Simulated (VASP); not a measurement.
Write the native input for VASP 6.6.1 that does the following.

```
Task                   : single point
Functional             : PBE
Potentials or basis    : VASP PAW PBE potentials, release 64 (Cs_sv, Re)
Cutoff                 : 600 eV
k mesh                 : 16 × 16 × 16
Occupations            : gaussian, width 0.1 eV
Spin                   : no spin polarisation
Dipole correction      : no
Further INCAR settings : ALGO = Normal; EDIFF = 1e-06; NBANDS = 15
```

The structure of CsRe lies in POSCAR:

```
CsRe
1.0
    0.0000000000      3.1270353525      3.1270353525
    3.1270353525      0.0000000000      3.1270353525
    3.1270353525      3.1270353525      0.0000000000
Cs Re
1 1
Direct
    0.2500000000      0.2500000000      0.2500000000
    0.5000000000      0.5000000000      0.5000000000
```

The input as run:

INCAR

```
PREC     = Accurate       # precision mode
ENCUT    = 600            # plane-wave cutoff, eV
EDIFF    = 1E-6           # SCF threshold, eV
ISMEAR   = 0              # smearing method
SIGMA    = 0.1            # smearing width, eV
LREAL    = F              # projectors in reciprocal space
LASPH    = T              # aspherical terms in the spheres
NELM     = 120            # most SCF steps
ALGO     = Normal         # electronic algorithm
ISIF     = 2              # what is computed and relaxed
LWAVE    = F              # write WAVECAR
LCHARG   = F              # write CHGCAR
GGA      = PE             # functional
NBANDS   = 15             # bands
GGA_COMPAT= F
```

KPOINTS

```
Automatic mesh
0
Gamma
  16 16 16
```

Potentials or basis: VASP PAW PBE potentials, release 64 (Cs_sv, Re).

Run with:

```sh
$ cat potpaw_PBE.64/Cs_sv/POTCAR potpaw_PBE.64/Re/POTCAR > POTCAR
$ mpirun -np 1 vasp_std > vasp.out
```

Results of the run:

The pressure is 2.5 GPa and the band gap on the k mesh is zero (bands 8 and 9 overlap by 1.31 eV).

Caveat: spin-orbit coupling is left out, which moves the levels of the heavy elements.

Wall time 2.5 min on 1 thread of Intel Xeon 8481C, with other jobs on the host, peak memory 0.34 GiB.
